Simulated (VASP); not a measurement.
# NbAs (I4_1md) in VASP: further runs, part 2 of 2

VASP 6.6.1. Earlier steps stand in the parts before.

### Step 3. Band structure, PBE

INCAR reads:

```
SYSTEM = NbAs
ALGO = Fast
EDIFF = 1E-6
ENCUT = 520
GGA = PE
ISIF = 2
ISMEAR = 1
KPAR = 4
LASPH = .TRUE.
LCHARG = .FALSE.
LMAXMIX = 4
LREAL = .FALSE.
LWAVE = .FALSE.
NBANDS = 26
NELM = 80
PREC = Accurate
SIGMA = 0.1
```

KPOINTS reads:

```
k-points
0
G
  16 16 16
  0 0 0
```

POSCAR reads:

```
NbAs                                    
1.0
   -1.7205983186      1.7205983186      5.7956157218
    1.7205983186     -1.7205983186      5.7956157218
    1.7205983186      1.7205983186     -5.7956157218
  Nb              As            
     2     2
Direct
     0.9987059057746208    0.9987059057746208    0.0000000000000000
     0.7487059057746208    0.2487059057746208    0.5000000000000000
     0.4172940942253760    0.4172940942253760    0.0000000000000000
     0.1672940942253760    0.6672940942253760    0.5000000000000000
```

KPOINTS_OPT reads:

```
explicit points
298
Reciprocal
 0.0000000000  0.0000000000  0.0000000000 1
-0.0263157895  0.0263157895  0.0000000000 1
-0.0526315789  0.0526315789  0.0000000000 1
-0.0789473684  0.0789473684  0.0000000000 1
-0.1052631579  0.1052631579  0.0000000000 1
-0.1315789474  0.1315789474  0.0000000000 1
[... 290 lines left out ...]
-0.4674687300  0.5325312700 -0.0325312700 1
-0.5325312700  0.4674687300  0.0325312700 1
```

Potentials or basis: VASP PAW PBE potentials, release 64 (Nb_sv, As).

Started as:

```
> cat potpaw_PBE.64/Nb_sv/POTCAR potpaw_PBE.64/As/POTCAR > POTCAR
> mpirun -np 4 vasp_std > vasp.out
```

OUTCAR:

```text
SYSTEM = NbAs
   EDIFF = 1E-6
   ENCUT = 520
   GGA = PE
   ISIF = 2
   ISMEAR = 1
   LASPH = .TRUE.
   LREAL = .FALSE.
   NELM = 80
   PREC = Accurate

 ion  position               nearest neighbor table
   1  0.999  0.999  0.000-   4 2.60   4 2.60   3 2.61   3 2.61   3 2.61   3 2.61
   2  0.749  0.249  0.500-   3 2.60   3 2.60   4 2.61   4 2.61   4 2.61   4 2.61
   3  0.417  0.417  0.000-   2 2.60   2 2.60   1 2.61   1 2.61   1 2.61   1 2.61
   4  0.167  0.667  0.500-   1 2.60   1 2.60   2 2.61   2 2.61   2 2.61   2 2.61

  LATTYP: Found a body centered tetragonal cell.
 ALAT       =     3.4411966372
 C/A-ratio  =     3.3683723035

  Lattice vectors:

 A1 = (  -1.7205983186,   1.7205983186,   5.7956157218)
 A2 = (   1.7205983186,  -1.7205983186,   5.7956157218)
 A3 = (   1.7205983186,   1.7205983186,  -5.7956157218)

Analysis of symmetry for initial positions (statically):
=====================================================================
 Subroutine PRICEL returns:
 Original cell was already a primitive cell.

 Routine SETGRP: Setting up the symmetry group for a
 body centered tetragonal supercell.

 Subroutine GETGRP returns: Found  8 space group operations
 (whereof  4 operations were pure point group operations)
 out of a pool of 16 trial point group operations.

The static configuration has the point symmetry C_2v.
 The point group associated with its full space group is C_4v.

Analysis of symmetry for dynamics (positions and initial velocities):
=====================================================================
 Subroutine PRICEL returns:
 Original cell was already a primitive cell.

 Routine SETGRP: Setting up the symmetry group for a
 body centered tetragonal supercell.

 Subroutine GETGRP returns: Found  8 space group operations
 (whereof  4 operations were pure point group operations)
 out of a pool of 16 trial point group operations.

[... 122 lines left out ...]
   IALGO  =     68    algorithm
   IMIX   =      4    mixing-type and parameters
     AMIX     =   0.40;   BMIX     =  1.00
     AMIX_MAG =   1.60;   BMIX_MAG =  1.00
  volume/ion in A,a.u.               =      17.16       115.79
  Fermi-wavevector in a.u.,A,eV,Ry     =   1.320290  2.494987 23.717225  1.743167
  Thomas-Fermi vector in A             =   2.450127
   LORBIT       =      0    0 simple, 1 ext, 2 COOP (PROOUT), +10 PAW based schemes
   GGA     = PE    functional components
   LHFCALC =     F    Hartree Fock is set to
   AEXX    =    0.0000 exact exchange contribution
   IVDW    =     0    specifies the selected vdW correction
   LEPSILON=     F    determine dielectric tensor
   LRPA    =     F    only Hartree local field effects (RPA)
 non-spin polarized calculation
 RMM-DIIS sequential band-by-band and
 Methfessel and Paxton  Order N= 1 SIGMA  =   0.10
  energy-cutoff  :      520.00
  volume of cell :       68.63
 maximum number of plane-waves:      1871
   NGX = 23   NGY = 23   NGZ = 23

 number of electron      36.0000001 magnetization

 Free energy of the ion-electron system (eV)
  ---------------------------------------------------
  ext. energy  EPLUGINS =         0.00000000
  ---------------------------------------------------
  free energy    TOTEN  =       -32.49361368 eV

  energy without entropy =      -32.49351431  energy(sigma->0) =      -32.49358056

 E-fermi :   9.8230     XC(G=0): -11.9178

 val. band max:        9.8151512172   @ k =  -0.0625   0.5000   0.0625
 cond. band min:       9.8236921627   @ k =  -0.1250   0.3750   0.1250
 fundamental gap:      0.0085409455
 Fermi energy:         9.8229657546

 k-point     1 :       0.0000    0.0000    0.0000
  band No.  band energies     occupation
      1     -45.2742      2.00000
      2     -45.2431      2.00000
      3     -21.5046      2.00000
      4     -21.3897      2.00000
      5     -21.3897      2.00000
      6     -21.2350      2.00000
[... 685 lines left out ...]
     25      13.6725      0.00000
     26      14.1386      0.00000

 [... further k-points ...]

------------------------ aborting loop because EDIFF is reached ----------------------------------------

  FORCE on cell =-STRESS in cart. coord.  units (eV):
  Direction    XX          YY          ZZ          XY          YZ          ZX
  --------------------------------------------------------------------------------------
  -------------------------------------------------------------------------------------
  Total        2.4571292      2.4571292      2.2889183      0.0000000      0.0000000      0.0000000
  in kB       57.3614359     57.3614359     53.4345702      0.0000000      0.0000000      0.0000000
  external PRESSURE =      56.0524807 kB  Pullay stress =       0.0000000 kB

 VOLUME and BASIS-vectors are now :
 -----------------------------------------------------------------------------
  energy-cutoff  :      520.00
  volume of cell :       68.63
      direct lattice vectors                 reciprocal lattice vectors
    -1.720598319  1.720598319  5.795615722     0.000000000  0.290596588  0.086272111
     1.720598319 -1.720598319  5.795615722     0.290596588  0.000000000  0.086272111
     1.720598319  1.720598319 -5.795615722     0.290596588  0.290596588  0.000000000

 POSITION                                       TOTAL-FORCE (eV/Angst)
 -----------------------------------------------------------------------------------
      0.00000      0.00000     11.57623         0.000000     -0.000000     -0.001382
      0.00000      1.72060      2.88281        -0.000000      0.000000     -0.001382
      0.00000      0.00000      4.83695        -0.000000     -0.000000      0.001382
      1.72060      0.00000      1.93914         0.000000      0.000000      0.001382
 -----------------------------------------------------------------------------------
    total drift:                                0.000000      0.000000     -0.000137

  FREE ENERGIE OF THE ION-ELECTRON SYSTEM (eV)
  ---------------------------------------------------
  free  energy   TOTEN  =       -32.4936136795 eV

  energy  without entropy=      -32.4935143139  energy(sigma->0) =      -32.49358056
```

OSZICAR:

```text
N       E                     dE             d eps       ncg     rms          rms(c)
DAV:   1     0.351121739764E+03    0.35112E+03   -0.18665E+04 18148   0.136E+03
DAV:   2    -0.741578391844E+01   -0.35854E+03   -0.34838E+03 21836   0.490E+02
DAV:   3    -0.325771164349E+02   -0.25161E+02   -0.24647E+02 32072   0.103E+02
[... 26 lines left out ...]
DAV:   2    -0.883737931876E+05   -0.10782E+06    18716
DAV:   3    -0.958392260454E+05   -0.74654E+04    27848
DAV:   4    -0.962595318191E+05   -0.42031E+03    23168
DAV:   5    -0.962729686464E+05   -0.13437E+02    25132
DAV:   6    -0.962732344929E+05   -0.26585E+00    21572
DAV:   7    -0.962732508453E+05   -0.16352E-01    24414
DAV:   8    -0.962732516215E+05   -0.77624E-03    20718
DAV:   9    -0.962732516674E+05   -0.45899E-04    15756
DAV:  10    -0.962732516723E+05   -0.48894E-05    14028
DAV:  11    -0.962732516732E+05   -0.93103E-06    12344
```

stdout:

```text
POSCAR found type information on POSCAR NbAs
 POSCAR found :  2 types and       4 ions
 scaLAPACK will be used
 LDA part: xc-table for (Slater+PW92), standard interpolation
 POSCAR, INCAR and KPOINTS ok, starting setup
 FFT: planning ... GRIDC
 FFT: planning ... GRID_SOFT
 FFT: planning ... GRID
 WAVECAR not read
 entering main loop
WARNING in EDDRMM: call to ZHEGV failed, returncode =   8  4     21
WARNING in EDDRMM: call to ZHEGV failed, returncode =   6  3     11
WARNING in EDDRMM: call to ZHEGV failed, returncode =   6  3     13
WARNING in EDDRMM: call to ZHEGV failed, returncode =   8  4     17
WARNING in EDDRMM: call to ZHEGV failed, returncode =   8  4     11
WARNING in EDDRMM: call to ZHEGV failed, returncode =   6  3      9
WARNING in EDDRMM: call to ZHEGV failed, returncode =   8  4     15
WARNING in EDDRMM: call to ZHEGV failed, returncode =   8  4     13
 Start KPOINTS_OPT (optional k-point list driver)
k-point batch [1-298\298]
```

It took 18 min on 4 MPI ranks of Intel Xeon Platinum 8559C (Emerald Rapids), shared host; peak memory 1 GiB.

What came out:

| Property | Result |
| --- | --- |
| Free energy | -32.4936 eV |
| Pressure | 5.6 GPa |
| Band gap along the path | zero within the smearing |

Levels at the corners of the path, in eV from the Fermi level:
```
point  band 14  band 15  band 16  band 17  band 18  band 19  band 20  band 21  band 22  band 23
    Γ    -2.24    -2.09    -1.70    -1.39    -1.39     0.69     1.28     2.51     3.02     3.02
    X    -4.69    -2.81    -2.81    -0.62    -0.62     2.45     2.45     2.73     2.73     3.66
    X    -4.69    -2.81    -2.81    -0.62    -0.62     2.45     2.45     2.73     2.73     3.66
    Y    -4.62    -2.78    -2.78    -0.66    -0.66     2.34     2.34     2.74     2.74     3.66
    Y    -4.62    -2.78    -2.78    -0.66    -0.66     2.34     2.34     2.74     2.74     3.66
    S    -3.22    -2.28    -2.11    -1.41    -0.16     0.22     1.49     2.04     2.48     2.75
    S    -3.22    -2.28    -2.11    -1.41    -0.16     0.22     1.49     2.04     2.48     2.75
    Γ    -2.24    -2.09    -1.70    -1.39    -1.39     0.69     1.28     2.51     3.02     3.02
    Γ    -2.24    -2.09    -1.70    -1.39    -1.39     0.69     1.28     2.51     3.02     3.02
    Z    -2.67    -2.56    -2.56    -0.54    -0.54     0.97     0.97     1.99     1.99     3.29
    Z    -2.67    -2.56    -2.56    -0.54    -0.54     0.97     0.97     1.99     1.99     3.29
   S1    -3.22    -2.28    -2.11    -1.41    -0.16     0.22     1.49     2.04     2.48     2.75
   S1    -3.22    -2.28    -2.11    -1.41    -0.16     0.22     1.49     2.04     2.48     2.75
    N    -3.25    -2.30    -1.80    -1.41    -0.05     0.05     1.21     2.16     2.34     2.80
    N    -3.25    -2.30    -1.80    -1.41    -0.05     0.05     1.21     2.16     2.34     2.80
    P    -4.64    -2.83    -2.83    -0.61    -0.61     2.46     2.46     2.69     2.69     3.68
    P    -4.64    -2.83    -2.83    -0.61    -0.61     2.46     2.46     2.69     2.69     3.68
   Y1    -4.62    -2.78    -2.78    -0.66    -0.66     2.34     2.34     2.74     2.74     3.66
   Y1    -4.62    -2.78    -2.78    -0.66    -0.66     2.34     2.34     2.74     2.74     3.66
    Z    -2.67    -2.56    -2.56    -0.54    -0.54     0.97     0.97     1.99     1.99     3.29
    X    -4.69    -2.81    -2.81    -0.62    -0.62     2.45     2.45     2.73     2.73     3.66
    P    -4.64    -2.83    -2.83    -0.61    -0.61     2.46     2.46     2.69     2.69     3.68
```

Caveat: the cell stands under pressure.

### Step 4. Band structure, LDA

INCAR: that of step 3 with these lines changed.

```diff
@@ -4,3 +4,2 @@
 ENCUT = 520
-GGA = PE
 ISIF = 2
```

KPOINTS is that of step 3.

POSCAR is that of step 3.

KPOINTS_OPT is that of step 3.

Potentials or basis: VASP PAW LDA potentials, release 64 (Nb_sv, As).

Started as:

```
> cat potpaw_LDA.64/Nb_sv/POTCAR potpaw_LDA.64/As/POTCAR > POTCAR
> mpirun -np 4 vasp_std > vasp.out
```

Run time: 24 min. Hardware: 4 MPI ranks of Intel Xeon Platinum 8559C (Emerald Rapids), shared host; peak memory 0.93 GiB.

The run converged. Its results:

```
Free energy             : -36.3689 eV
Pressure                : -3.1 GPa
Largest force           : 0.009 eV/Å
Band gap along the path : zero within the smearing
```

Forces on the atoms (eV/Å):
```
Nb   0.000  0.000  0.009
Nb   0.000  0.000  0.009
As   0.000  0.000 -0.009
As   0.000  0.000 -0.009
```

Stress tensor (GPa, compression positive):
```
-3.29  0.00  0.00
 0.00 -3.29  0.00
 0.00  0.00 -2.70
```

Levels at the corners of the path, in eV from the Fermi level:
```csv
point,band 15,band 16,band 17,band 18,band 19,band 20,band 21,band 22
Γ,-2.08,-1.70,-1.39,-1.39,0.69,1.28,2.50,3.02
X,-2.79,-2.79,-0.59,-0.59,2.44,2.44,2.73,2.73
X,-2.79,-2.79,-0.59,-0.59,2.44,2.44,2.73,2.73
Y,-2.76,-2.76,-0.63,-0.63,2.32,2.32,2.73,2.73
Y,-2.76,-2.76,-0.63,-0.63,2.32,2.32,2.73,2.73
S,-2.28,-2.10,-1.39,-0.16,0.22,1.49,2.02,2.47
S,-2.28,-2.10,-1.39,-0.16,0.22,1.49,2.02,2.47
Γ,-2.08,-1.70,-1.39,-1.39,0.69,1.28,2.50,3.02
Γ,-2.08,-1.70,-1.39,-1.39,0.69,1.28,2.50,3.02
Z,-2.55,-2.55,-0.53,-0.53,0.97,0.97,1.98,1.98
Z,-2.55,-2.55,-0.53,-0.53,0.97,0.97,1.98,1.98
S1,-2.28,-2.10,-1.39,-0.16,0.22,1.49,2.02,2.47
S1,-2.28,-2.10,-1.39,-0.16,0.22,1.49,2.02,2.47
N,-2.30,-1.78,-1.41,-0.05,0.05,1.21,2.14,2.33
N,-2.30,-1.78,-1.41,-0.05,0.05,1.21,2.14,2.33
P,-2.82,-2.82,-0.57,-0.57,2.45,2.45,2.69,2.69
P,-2.82,-2.82,-0.57,-0.57,2.45,2.45,2.69,2.69
Y1,-2.76,-2.76,-0.63,-0.63,2.32,2.32,2.73,2.73
Y1,-2.76,-2.76,-0.63,-0.63,2.32,2.32,2.73,2.73
Z,-2.55,-2.55,-0.53,-0.53,0.97,0.97,1.98,1.98
X,-2.79,-2.79,-0.59,-0.59,2.44,2.44,2.73,2.73
P,-2.82,-2.82,-0.57,-0.57,2.45,2.45,2.69,2.69
```

Caveat: the cell stands under tension.

### Step 5. Band structure, r2SCAN

INCAR: that of step 4 with these lines changed.

```diff
@@ -1,3 +1,3 @@
 SYSTEM = NbAs
-ALGO = Fast
+ALGO = Normal
 EDIFF = 1E-6
@@ -10,4 +10,6 @@
 LMAXMIX = 4
+LMIXTAU = .TRUE.
 LREAL = .FALSE.
 LWAVE = .FALSE.
+METAGGA = R2SCAN
 NBANDS = 26
```

KPOINTS is that of step 4.

POSCAR is that of step 4.

KPOINTS_OPT is that of step 4.

Potentials or basis: VASP PAW PBE potentials, release 64 (Nb_sv, As).

Started as:

```
> cat potpaw_PBE.64/Nb_sv/POTCAR potpaw_PBE.64/As/POTCAR > POTCAR
> mpirun -np 4 vasp_std > vasp.out
```

Wall time 48 min (4 MPI ranks of Intel Xeon Platinum 8559C (Emerald Rapids), shared host); peak memory 1 GiB.

The run converged. Its results:

```yaml
Free_energy: -82.2487 eV
Pressure: 4.2 GPa
Largest_force: 0.028 eV/Å
Band_gap_along_the_path: zero within the smearing
```

Forces on the atoms (eV/Å):
```
Nb   0.000  0.000  0.028
Nb   0.000  0.000  0.028
As   0.000  0.000 -0.028
As   0.000  0.000 -0.028
```

Stress tensor (GPa, compression positive):
```
3.95 0.00 0.00
0.00 3.95 0.00
0.00 0.00 4.69
```

Levels at the corners of the path, in eV from the Fermi level:
```
point  band 14  band 15  band 16  band 17  band 18  band 19  band 20  band 21  band 22  band 23
    Γ    -2.42    -2.17    -1.78    -1.53    -1.53     0.73     1.35     2.66     3.13     3.13
    X    -4.96    -3.03    -3.03    -0.71    -0.71     2.63     2.63     2.87     2.87     3.90
    X    -4.96    -3.03    -3.03    -0.71    -0.71     2.63     2.63     2.87     2.87     3.90
    Y    -4.88    -3.00    -3.00    -0.75    -0.75     2.50     2.50     2.90     2.90     3.89
    Y    -4.88    -3.00    -3.00    -0.75    -0.75     2.50     2.50     2.90     2.90     3.89
    S    -3.44    -2.46    -2.26    -1.49    -0.14     0.20     1.58     2.19     2.64     2.92
    S    -3.44    -2.46    -2.26    -1.49    -0.14     0.20     1.58     2.19     2.64     2.92
    Γ    -2.42    -2.17    -1.78    -1.53    -1.53     0.73     1.35     2.66     3.13     3.13
    Γ    -2.42    -2.17    -1.78    -1.53    -1.53     0.73     1.35     2.66     3.13     3.13
    Z    -2.86    -2.64    -2.64    -0.70    -0.70     1.02     1.02     2.12     2.12     3.50
    Z    -2.86    -2.64    -2.64    -0.70    -0.70     1.02     1.02     2.12     2.12     3.50
   S1    -3.44    -2.46    -2.26    -1.49    -0.14     0.20     1.58     2.19     2.64     2.92
   S1    -3.44    -2.46    -2.26    -1.49    -0.14     0.20     1.58     2.19     2.64     2.92
    N    -3.47    -2.48    -1.95    -1.48    -0.10     0.07     1.30     2.32     2.50     2.98
    N    -3.47    -2.48    -1.95    -1.48    -0.10     0.07     1.30     2.32     2.50     2.98
    P    -4.91    -3.05    -3.05    -0.70    -0.70     2.64     2.64     2.84     2.84     3.91
    P    -4.91    -3.05    -3.05    -0.70    -0.70     2.64     2.64     2.84     2.84     3.91
   Y1    -4.88    -3.00    -3.00    -0.75    -0.75     2.50     2.50     2.90     2.90     3.89
   Y1    -4.88    -3.00    -3.00    -0.75    -0.75     2.50     2.50     2.90     2.90     3.89
    Z    -2.86    -2.64    -2.64    -0.70    -0.70     1.02     1.02     2.12     2.12     3.50
    X    -4.96    -3.03    -3.03    -0.71    -0.71     2.63     2.63     2.87     2.87     3.90
    P    -4.91    -3.05    -3.05    -0.70    -0.70     2.64     2.64     2.84     2.84     3.91
```

Caveat: the cell stands under pressure; the PAW data sets were made with another functional, which shifts forces and pressure a little.

### Step 6. Summary

```tsv
task	level	potentials or basis	k mesh	smearing	pressure (GPa)	largest force (eV/Å)
optical spectrum	PBE	VASP PAW PBE potentials, release 64 (Nb_sv, As)	22 × 22 × 22	gaussian 0.05 eV	5.6	-
band structure	PBE	VASP PAW PBE potentials, release 64 (Nb_sv, As)	16 × 16 × 16	methfessel-paxton 0.1 eV	5.6	-
band structure	LDA	VASP PAW LDA potentials, release 64 (Nb_sv, As)	16 × 16 × 16	methfessel-paxton 0.1 eV	-3.1	0.01
band structure	r2SCAN	VASP PAW PBE potentials, release 64 (Nb_sv, As)	16 × 16 × 16	methfessel-paxton 0.1 eV	4.2	0.03
```

Alike in all rows: no spin polarisation; cell as given; cutoff (eV) 520.

Caveats: the cell stands under pressure (at least some runs); independent-particle spectra lack excitons (at least some runs); the intraband (Drude) part of a metal's response may be missing (at least some runs); the cell stands under tension (at least some runs); the PAW data sets were made with another functional, which shifts forces and pressure a little (at least some runs).

Total energies depend on the potentials used, so only differences within one code and one set of settings carry meaning.
